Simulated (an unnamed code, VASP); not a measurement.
## Two plane-wave programs on Pt

POSCAR

```
Pt
1.0
   -1.6634138517      1.4301301405      1.7278460475
    1.5427504496     -1.3794844624      1.5565369673
    1.7217920648      1.4378626756     -1.6772003694
Pt
1
Direct
    0.0000000000      0.0000000000      0.0000000000
```

The input INCAR.step1:

```
  ALGO = Normal
  EDIFF = 1E-5
  EDIFFG = -0.005
  ENCUT = 550
  GGA = PE
  GGA_COMPAT = F
  IBRION = 2
  ISIF = 3
  ISMEAR = 0
  KPAR = 4
  LASPH = T
  LCHARG = F
  LREAL = F
  LWAVE = T
  NELM = 120
  NELMIN = 4
  NSW = 100
  PREC = Accurate
  SIGMA = 0.15
```

Contents of INCAR.step2:

```
  ALGO = Normal
  EDIFF = 1E-7
  EDIFFG = -0.01
  ENCUT = 550
  GGA_COMPAT = F
  IBRION = 2
  ISIF = 3
  ISMEAR = 0
  ISTART = 1
  KPAR = 4
  LASPH = T
  LCHARG = F
  LMIXTAU = T
  LREAL = F
  LWAVE = F
  METAGGA = R2SCAN
  NELM = 120
  NELMIN = 4
  NSW = 100
  PREC = Accurate
  SIGMA = 0.15
```

File KPOINTS:

```
k-points
0
Gamma
  16 16 16
```

Input for the unnamed code:

```yaml
crystal:
  lattice:
    - [-1.6634138517, 1.4301301405, 1.7278460475]
    - [1.5427504496, -1.3794844624, 1.5565369673]
    - [1.7217920648, 1.4378626756, -1.6772003694]
  atoms:
    - { symbol: Pt, position: [0.0, 0.0, 0.0] }
basis:
  ecutwfc: 500
kpoints:
  mp_grid: { grid: [16, 16, 16] }
hamiltonian:
  xc: r2scan
scf:
  occupations: { method: gaussian, width: 0.15 }
output:
  forces: true
  stress: true
  eigenvalues: true
relax:
  adjacent_minimum: "off"
  f_tol: 0.01
  max_steps: 80
  cell: { stress_tol: 0.1 }
```

Change from the starting cell: cell sheared at random, sigma 0.06, atoms nudged by 0.01 Å; relaxed back.

Alike in both runs: task relaxation of cell and atoms; functional r2SCAN; k mesh 16 × 16 × 16; occupations gaussian, width 0.15 eV; no spin polarisation.

```csv
,VASP,unnamed code
version,VASP 6.6.1,unnamed code
potentials or method,"VASP PAW PBE potentials, release 64 (Pt)","scalar-relativistic, plane waves, PAW"
plane-wave cutoff (eV),550,500
valence electrons in the cell,10,18
```

|  | VASP | unnamed code | unnamed code less VASP |
| --- | --- | --- | --- |
| gap on the k mesh at the Fermi level, each at its own relaxed structure (eV) | none | none | - |
| relaxed volume (Å³/atom) | 15.53 | 15.49 | -0.039 |
| relaxed length of the cell vector where the two differ most in proportion (Å) | 2.750 | 2.748 | -0.0024 |

VASP's potentials were made for PBE, not for r2SCAN. A gap of «none» marks a metal or a gap that the smearing closes. VASP's potentials hold 10 valence electrons a cell and the unnamed code's 18, so a difference there can come from the potentials and not from the codes.

Neither program's run includes spin-orbit coupling.

Run times:

- unnamed code: 112 s of wall time on 2 threads of an Intel Xeon Platinum 8488C (Sapphire Rapids), started by `dft run input.yaml --threads 2 --pin off --max-ram 5120MiB --backend cpu --events-out ev --progress --plain --runs-dir out`.

Each time is that of a single run on a host shared with other jobs, which can slow it. The unnamed code's time covers its whole relaxation, of 6 steps. The unnamed code was a development build.
